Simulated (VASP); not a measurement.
# CaO (Fm-3m) in VASP: notebook

The runs below take CaO through relaxation of cell and atoms, with PBE.

All numbers are computed with VASP 6.6.1; they aren't measurements. Logs are shortened: lines on timing, memory, paths and dates and some standing lists are left out, and cuts for length are marked.

## (1) The cell of the first run

Symmetry: Fm-3m, No. 225, cubic system. Conventional cell: a = 4.230 Å, b = 4.230 Å, c = 4.230 Å, α = 90.00°, β = 90.00°, γ = 90.00°. Within 2.8 Å of Ca (site symmetry m-3m) lie 6 O at 2.11 Å. O (site symmetry m-3m) has 6 Ca at 2.11 Å within 2.8 Å.

## (2) Relaxation of cell and atoms, PBE, target pressure 100 GPa, at which the enthalpy is minimised

Input file INCAR:

```
SYSTEM = CaO
PREC     = Accurate       ! precision mode
ENCUT    = 600            ! plane-wave cutoff, eV
EDIFF    = 1E-7           ! SCF threshold, eV
ISMEAR   = 0              ! smearing method
SIGMA    = 0.02           ! smearing width, eV
LREAL    = .FALSE.        ! projectors in reciprocal space
LASPH    = .TRUE.         ! aspherical terms in the spheres
NELM     = 120            ! most SCF steps
ALGO     = Normal         ! electronic algorithm
ISIF     = 3              ! what is computed and relaxed
LWAVE    = .FALSE.        ! write WAVECAR
LCHARG   = .FALSE.        ! write CHGCAR
GGA      = PE             ! functional
IBRION   = 2              ! ionic algorithm
NSW      = 70             ! ionic steps
EDIFFG   = -0.004         ! ionic threshold
PSTRESS  = 1000.0       
GGA_COMPAT= .FALSE.      
NELMIN   = 4
```

Input file KPOINTS:

```
Automatic mesh
0
G
  14 14 14
  0 0 0
```

Input file POSCAR:

```
CaO
1.0
    0.0000000000      2.1149856725      2.1149856725
    2.1149856725      0.0000000000      2.1149856725
    2.1149856725      2.1149856725      0.0000000000
Ca O
1 1
Direct
    0.0000000000      0.0000000000      0.0000000000
    0.5000000000      0.5000000000      0.5000000000
```

Potentials or basis: VASP PAW PBE potentials, release 64 (Ca_sv, O).

Launch:

```console
$ cat potpaw_PBE.64/Ca_sv/POTCAR potpaw_PBE.64/O/POTCAR > POTCAR
$ mpirun -np 1 vasp_std > vasp.out
```

OUTCAR:

```text
SYSTEM = CaO
   PREC = Accurate
   ENCUT = 600
   EDIFF = 1E-7
   ISMEAR = 0
   LREAL = .FALSE.
   LASPH = .TRUE.
   NELM = 120
   ISIF = 3
   GGA = PE
   IBRION = 2
   NSW = 70
   EDIFFG = -0.004
   PSTRESS = 1000.0
   NELMIN = 4

 ion  position               nearest neighbor table
   1  0.000  0.000  0.000-   2 2.11   2 2.11   2 2.11   2 2.11   2 2.11   2 2.11
   2  0.500  0.500  0.500-   1 2.11   1 2.11   1 2.11   1 2.11   1 2.11   1 2.11

  LATTYP: Found a face centered cubic cell.
 ALAT       =     4.2299713450

  Lattice vectors:

 A1 = (   0.0000000000,   2.1149856725,   2.1149856725)
 A2 = (   2.1149856725,   0.0000000000,   2.1149856725)
 A3 = (   2.1149856725,   2.1149856725,   0.0000000000)

Analysis of symmetry for initial positions (statically):
=====================================================================
 Subroutine PRICEL returns:
 Original cell was already a primitive cell.

 Routine SETGRP: Setting up the symmetry group for a
 face centered cubic supercell.

 Subroutine GETGRP returns: Found 48 space group operations
 (whereof 48 operations were pure point group operations)
 out of a pool of 48 trial point group operations.

The static configuration has the point symmetry O_h .

Analysis of symmetry for dynamics (positions and initial velocities):
=====================================================================
 Subroutine PRICEL returns:
 Original cell was already a primitive cell.

 Routine SETGRP: Setting up the symmetry group for a
 face centered cubic supercell.

 Subroutine GETGRP returns: Found 48 space group operations
 (whereof 48 operations were pure point group operations)
 out of a pool of 48 trial point group operations.

The dynamic configuration has the point symmetry O_h .

 Subroutine INISYM returns: Found 48 space group operations
 (whereof 48 operations are pure point group operations),
 and found     1 'primitive' translations

----------------------------------------------------------------------------------------

                                     Primitive cell

  volume of cell :      18.9214

  direct lattice vectors                    reciprocal lattice vectors
     0.000000000  2.114985673  2.114985673    -0.236408221  0.236408221  0.236408221
     2.114985673  0.000000000  2.114985673     0.236408221 -0.236408221  0.236408221
     2.114985673  2.114985673  0.000000000     0.236408221  0.236408221 -0.236408221

  length of vectors
     2.991041422  2.991041422  2.991041422     0.409471050  0.409471050  0.409471050

  position of ions in fractional coordinates (direct lattice)
     0.000000000  0.000000000  0.000000000
     0.500000000  0.500000000  0.500000000

  ion indices of the primitive-cell ions
   primitive index   ion index
                 1           1
                 2           2

----------------------------------------------------------------------------------------

 KPOINTS: Automatic mesh

Automatic generation of k-mesh.
 Grid dimensions read from file:
 generate k-points for:   14   14   14

 Generating k-lattice:

  Cartesian coordinates                     Fractional coordinates (reciprocal lattice)
    -0.016886301  0.016886301  0.016886301     0.071428571  0.000000000  0.000000000
     0.016886301 -0.016886301  0.016886301     0.000000000  0.071428571  0.000000000
     0.016886301  0.016886301 -0.016886301     0.000000000  0.000000000  0.071428571

  Length of vectors
     0.029247932  0.029247932  0.029247932

  Shift w.r.t. Gamma in fractional coordinates (k-lattice)
     0.000000000  0.000000000  0.000000000

 Subroutine IBZKPT returns following result:
 ===========================================

 Found    104 irreducible k-points:

 Following reciprocal coordinates:
            Coordinates               Weight
  0.000000  0.000000  0.000000      1.000000
  0.071429  0.000000  0.000000      8.000000
  0.142857  0.000000  0.000000      8.000000
  0.214286  0.000000  0.000000      8.000000
  0.285714  0.000000  0.000000      8.000000
  0.357143  0.000000  0.000000      8.000000
[... 16 lines left out ...]
  0.214286  0.142857  0.000000     24.000000
  0.285714  0.142857  0.000000     24.000000
 [... further k-points ...]
   k-points           NKPTS =    104   k-points in BZ     NKDIM =    104   number of bands    NBANDS=     12
   number of dos      NEDOS =    301   number of ions     NIONS =      2
   total plane-waves  NPLWV =  13824
   dimension x,y,z NGX =    24 NGY =   24 NGZ =   24
   dimension x,y,z NGXF=    48 NGYF=   48 NGZF=   48
   ions per type =               1   1
   NGX,Y,Z   is equivalent  to a cutoff of  13.34, 13.34, 13.34 a.u.
   NGXF,Y,Z  is equivalent  to a cutoff of  26.68, 26.68, 26.68 a.u.
 SYSTEM =  CaO
   PREC   = accura    normal or accurate (medium, high low for compatibility)
   ISTART =      0    job   : 0-new  1-cont  2-samecut
   ICHARG =      2    charge: 1-file 2-atom 10-const
   ISPIN  =      1    spin polarized calculation?
   LNONCOLLINEAR =      F non collinear calculations
   LSORBIT =      F    spin-orbit coupling
   LASPH  =      T    aspherical Exc in radial PAW
   ENCUT  =  600.0 eV  44.10 Ry    6.64 a.u.   5.97  5.97  5.97*2*pi/ulx,y,z
   NELM   =    120;   NELMIN=  4; NELMDL= -5     # of ELM steps
   EDIFF  = 0.1E-06   stopping-criterion for ELM
   LREAL  =      F    real-space projection
   EDIFFG = -.4E-02   stopping-criterion for IOM
   NSW    =     70    number of steps for IOM
   IBRION =      2    ionic relax: 0-MD 1-quasi-New 2-CG
   NFREE  =      1    steps in history (QN), initial steepest desc. (CG)
   ISIF   =      3    stress and relaxation
   ISYM   =      2    0-nonsym 1-usesym 2-fastsym
   POTIM  = 0.5000    time-step for ionic-motion
   TEBEG  =    0.0;   TEEND  =   0.0 temperature during run
   PSTRESS= 1000.0 pullay stress
   NELECT =      16.0000    total number of electrons
   NUPDOWN=      -1.0000    fix difference up-down
   EMIN   =  10.00;   EMAX   =-10.00  energy-range for DOS
   EFERMI =   0.00;   METHOD = LEGACY
   ISMEAR =     0;   SIGMA  =   0.02  broadening in eV -4-tet -1-fermi 0-gaus
   EFERMI_NEDOS =   21; number of points for ismear=-14 and -15
   IALGO  =     38    algorithm
   IMIX   =      4    mixing-type and parameters
     AMIX     =   0.40;   BMIX     =  1.00
     AMIX_MAG =   1.60;   BMIX_MAG =  1.00
  volume/ion in A,a.u.               =       9.46        63.84
  Fermi-wavevector in a.u.,A,eV,Ry     =   1.548094  2.925474 32.607665  2.396596
  Thomas-Fermi vector in A             =   2.653094
   LORBIT       =      0    0 simple, 1 ext, 2 COOP (PROOUT), +10 PAW based schemes
   GGA     = PE    functional components
   LHFCALC =     F    Hartree Fock is set to
   AEXX    =    0.0000 exact exchange contribution
   IVDW    =     0    specifies the selected vdW correction
   LEPSILON=     F    determine dielectric tensor
   LRPA    =     F    only Hartree local field effects (RPA)
 conjugate gradient relaxation of ions
 non-spin polarized calculation
 Gauss-broadening in eV      SIGMA  =   0.02
  energy-cutoff  :      600.00
  volume of cell :       18.92
 maximum number of plane-waves:       644
   NGX = 11   NGY = 11   NGZ = 11

--------------------------------------- Ionic step        1  -------------------------------------------

 number of electron      16.0000004 magnetization

 Free energy of the ion-electron system (eV)
  ---------------------------------------------------
  ext. energy  EPLUGINS =         0.00000000
  ---------------------------------------------------
  free energy    TOTEN  =       -10.69251516 eV

  energy without entropy =      -10.69251516  energy(sigma->0) =      -10.69251516

------------------------ aborting loop because EDIFF is reached ----------------------------------------

  FORCE on cell =-STRESS in cart. coord.  units (eV):
  Direction    XX          YY          ZZ          XY          YZ          ZX
  --------------------------------------------------------------------------------------
  -------------------------------------------------------------------------------------
  Total       12.1194604     12.1194604     12.1194604      0.0000000     -0.0000000      0.0000000
  in kB     1026.2226131   1026.2226131   1026.2226131      0.0000000     -0.0000000      0.0000000
  external PRESSURE =      26.2226131 kB  Pullay stress =    1000.0000000 kB
[... 61 lines left out ...]
  enthalpy is  TOTEN    =         1.1241759502 eV   P V=       12.0764150876

--------------------------------------- Ionic step        3  -------------------------------------------

 number of electron      16.0000004 magnetization

 Free energy of the ion-electron system (eV)
  ---------------------------------------------------
  ext. energy  EPLUGINS =         0.00000000
  ---------------------------------------------------
  free energy    TOTEN  =       -10.75966616 eV

  energy without entropy =      -10.75966616  energy(sigma->0) =      -10.75966616

 E-fermi :   5.2527     XC(G=0): -12.4683

 val. band max:        5.0314388504   @ k =   0.0000   0.0000   0.0000
 cond. band min:       8.1213112895   @ k =   0.5000   0.5000   0.0000
 fundamental gap:      3.0898724390
 Fermi energy:         5.2527163967

 k-point     1 :       0.0000    0.0000    0.0000
  band No.  band energies     occupation
      1     -31.5366      2.00000
      2     -11.6677      2.00000
      3     -11.6677      2.00000
      4     -11.6677      2.00000
      5     -11.1812      2.00000
      6       5.0314      2.00000
      7       5.0314      2.00000
      8       5.0314      2.00000
      9      11.9146      0.00000
     10      11.9146      0.00000
     11      11.9146      0.00000
     12      13.5573      0.00000
[... 331 lines left out ...]
 k-point    24 :       0.2857    0.1429    0.0000
  band No.  band energies     occupation
      1     -31.2412      2.00000
      2     -14.1279      2.00000
      3     -11.9249      2.00000
      4     -11.8786      2.00000
      5      -8.9471      2.00000
      6       2.6261      2.00000
      7       4.1521      2.00000
      8       4.3241      2.00000
      9      10.7627      0.00000
     10      14.2504      0.00000
     11      14.4391      0.00000
     12      15.3998      0.00000

 [... further k-points ...]

------------------------ aborting loop because EDIFF is reached ----------------------------------------

  FORCE on cell =-STRESS in cart. coord.  units (eV):
  Direction    XX          YY          ZZ          XY          YZ          ZX
  --------------------------------------------------------------------------------------
  -------------------------------------------------------------------------------------
  Total       11.8745041     11.8745041     11.8745041      0.0000000      0.0000000      0.0000000
  in kB      999.8680000    999.8680000    999.8680000      0.0000000      0.0000000      0.0000000
  external PRESSURE =      -0.1320000 kB  Pullay stress =    1000.0000000 kB
[... 17 lines left out ...]
  FREE ENERGIE OF THE ION-ELECTRON SYSTEM (eV)
  ---------------------------------------------------
  free  energy   TOTEN  =       -10.7596661610 eV

  energy  without entropy=      -10.7596661610  energy(sigma->0) =      -10.75966616

  enthalpy is  TOTEN    =         1.1164056025 eV   P V=       11.8760717635

 reached required accuracy - stopping structural energy minimisation
```

Wall time 46 s (1 thread of Intel Xeon 8481C, shared host); peak memory 0.17 GiB.

Results:

| Item | Value |
| --- | --- |
| Free energy | -10.7597 eV |
| Relaxed volume | 9.51 Å³/atom |
| Relaxed cell | a = 2.997 Å, b = 2.997 Å, c = 2.997 Å, α = 60.00°, β = 60.00°, γ = 60.00° |
| Space group after relaxing (to 0.1 Å) | Fm-3m (No. 225) |
| Energy change on relaxing (the run minimises the enthalpy) | -33.6 meV/atom |
| Ionic steps | 3 |
| Pressure after relaxing | 100.0 GPa |
| Band gap on the k mesh | 3.09 eV (least direct gap 3.19 eV) |

The path:
```
step  energy change (eV)  largest force (eV/Å)  pressure (GPa)  volume (Å³)
   1              0.0000                0.0000          102.62        18.92
   2             -0.2597                0.0000           92.34        19.35
   3             -0.0672                0.0000           99.99        19.03
```

Final structure:
```yaml
crystal:
  lattice:
    - [0.00000, 2.11894, 2.11894]
    - [2.11894, 0.00000, 2.11894]
    - [2.11894, 2.11894, 0.00000]
  atoms:
    - { symbol: Ca, position: [0.00000, 0.00000, 0.00000] }
    - { symbol: O, position: [0.50000, 0.50000, 0.50000] }
```

Caveat: the cell is relaxed towards a set pressure, so the run minimises the enthalpy, not the energy.

## (3) Relaxation of cell and atoms, PBE, target pressure 50 GPa, at which the enthalpy is minimised

This run uses another cell than the first one, of 10.93 Å³/atom.

INCAR: that of step 2 with these lines changed.

```diff
@@ -15,5 +15,5 @@
 IBRION   = 2              ! ionic algorithm
-NSW      = 70             ! ionic steps
-EDIFFG   = -0.004         ! ionic threshold
-PSTRESS  = 1000.0       
+NSW      = 50             ! ionic steps
+EDIFFG   = -0.003         ! ionic threshold
+PSTRESS  = 500.0        
 GGA_COMPAT= .FALSE.
```

Input file KPOINTS:

```
regular mesh
0
G
  10 10 10
  0 0 0
```

Input file POSCAR:

```
CaO
1.0
    0.0000000000      2.2193469123      2.2193469123
    2.2193469123      0.0000000000      2.2193469123
    2.2193469123      2.2193469123      0.0000000000
Ca O
1 1
Direct
    0.0000000000      0.0000000000      0.0000000000
    0.5000000000      0.5000000000      0.5000000000
```

Potentials or basis: VASP PAW PBE potentials, release 64 (Ca_sv, O).

Launch:

```console
$ cat potpaw_PBE.64/Ca_sv/POTCAR potpaw_PBE.64/O/POTCAR > POTCAR
$ mpirun -np 1 vasp_std > vasp.out
```

OUTCAR:

```text
SYSTEM = CaO
   PREC = Accurate
   ENCUT = 600
   EDIFF = 1E-7
   ISMEAR = 0
   LREAL = .FALSE.
   LASPH = .TRUE.
   NELM = 120
   ISIF = 3
   GGA = PE
   IBRION = 2
   NSW = 50
   EDIFFG = -0.003
   PSTRESS = 500.0
   NELMIN = 4

 ion  position               nearest neighbor table
   1  0.000  0.000  0.000-   2 2.22   2 2.22   2 2.22   2 2.22   2 2.22   2 2.22
   2  0.500  0.500  0.500-   1 2.22   1 2.22   1 2.22   1 2.22   1 2.22   1 2.22

  LATTYP: Found a face centered cubic cell.
 ALAT       =     4.4386938246

  Lattice vectors:

 A1 = (   0.0000000000,   2.2193469123,   2.2193469123)
 A2 = (   2.2193469123,   0.0000000000,   2.2193469123)
 A3 = (   2.2193469123,   2.2193469123,   0.0000000000)

Analysis of symmetry for initial positions (statically):
=====================================================================
 Subroutine PRICEL returns:
 Original cell was already a primitive cell.

 Routine SETGRP: Setting up the symmetry group for a
 face centered cubic supercell.

 Subroutine GETGRP returns: Found 48 space group operations
 (whereof 48 operations were pure point group operations)
 out of a pool of 48 trial point group operations.

The static configuration has the point symmetry O_h .

Analysis of symmetry for dynamics (positions and initial velocities):
=====================================================================
 Subroutine PRICEL returns:
 Original cell was already a primitive cell.

[... 234 lines left out ...]

 Free energy of the ion-electron system (eV)
  ---------------------------------------------------
  ext. energy  EPLUGINS =         0.00000000
  ---------------------------------------------------
  free energy    TOTEN  =       -11.98517296 eV

  energy without entropy =      -11.98517296  energy(sigma->0) =      -11.98517296

 E-fermi :   4.0903     XC(G=0): -11.7364

 val. band max:        3.9597345121   @ k =   0.0000   0.0000   0.0000
 cond. band min:       7.3517046143   @ k =   0.5000   0.5000   0.0000
 fundamental gap:      3.3919701022
 Fermi energy:         4.0903163024

 k-point     1 :       0.0000    0.0000    0.0000
  band No.  band energies     occupation
      1     -32.8426      2.00000
      2     -13.3010      2.00000
      3     -13.3010      2.00000
      4     -13.3010      2.00000
      5     -12.0484      2.00000
      6       3.9597      2.00000
      7       3.9597      2.00000
      8       3.9597      2.00000
      9      10.6835      0.00000
     10      10.6835      0.00000
     11      10.6835      0.00000
     12      10.9747      0.00000
[... 331 lines left out ...]
 k-point    24 :       0.4000    0.3000    0.0000
  band No.  band energies     occupation
      1     -32.5316      2.00000
      2     -14.9227      2.00000
      3     -13.7516      2.00000
      4     -13.6807      2.00000
      5     -11.0331      2.00000
      6       2.1509      2.00000
      7       3.3829      2.00000
      8       3.4964      2.00000
      9       8.2283      0.00000
     10      13.6541      0.00000
     11      14.1407      0.00000
     12      14.4063      0.00000

 [... further k-points ...]

------------------------ aborting loop because EDIFF is reached ----------------------------------------

  FORCE on cell =-STRESS in cart. coord.  units (eV):
  Direction    XX          YY          ZZ          XY          YZ          ZX
  --------------------------------------------------------------------------------------
  -------------------------------------------------------------------------------------
  Total        6.7765122      6.7765122      6.7765122     -0.0000000     -0.0000000      0.0000000
  in kB      499.9599775    499.9599775    499.9599775     -0.0000000     -0.0000000      0.0000000
  external PRESSURE =      -0.0400225 kB  Pullay stress =     500.0000000 kB
[... 21 lines left out ...]
  energy  without entropy=      -11.9851729585  energy(sigma->0) =      -11.98517296

  enthalpy is  TOTEN    =        -5.2081182537 eV   P V=        6.7770547049

 reached required accuracy - stopping structural energy minimisation
```

CONTCAR:

```text
CaO
   1.00000000000000
     0.0000000000000000    2.2143717107331744    2.2143717107331744
     2.2143717107331744   -0.0000000000000000    2.2143717107331744
     2.2143717107331744    2.2143717107331744   -0.0000000000000000
  Ca              O
     1     1
Direct
     0.0000000000000000    0.0000000000000000    0.0000000000000000
     0.5000000000000000    0.5000000000000000    0.5000000000000000

  0.00000000E+00  0.00000000E+00  0.00000000E+00
  0.00000000E+00  0.00000000E+00  0.00000000E+00
```

Run time: 44 s. Hardware: 1 thread of Intel Xeon 8481C, shared host; peak memory 0.17 GiB.

Results:

```
Free energy                                                : -11.9852 eV
Relaxed volume                                             : 10.86 Å³/atom
Relaxed cell                                               : a = 3.132 Å, b = 3.132 Å, c = 3.132 Å, α = 60.00°, β = 60.00°, γ = 60.00°
Space group after relaxing (to 0.1 Å)                      : Fm-3m (No. 225)
Energy change on relaxing (the run minimises the enthalpy) : +22.4 meV/atom
Ionic steps                                                : 3
Pressure after relaxing                                    : 50.0 GPa
Band gap on the k mesh                                     : 3.39 eV (least direct gap 3.64 eV)
```

Step by step:
```csv
step,energy change (eV),largest force (eV/Å),pressure (GPa),volume (Å³)
1,0.0000,0.0000,48.02,21.86
2,0.1349,0.0000,53.91,21.44
3,0.0449,0.0000,50.00,21.72
```

Final structure:
```
CELL_PARAMETERS angstrom
0.00000 2.21437 2.21437
2.21437 0.00000 2.21437
2.21437 2.21437 0.00000
ATOMIC_POSITIONS crystal
Ca 0.00000 0.00000 0.00000
O 0.50000 0.50000 0.50000
```

Caveat: the cell is relaxed towards a set pressure, so the run minimises the enthalpy, not the energy.
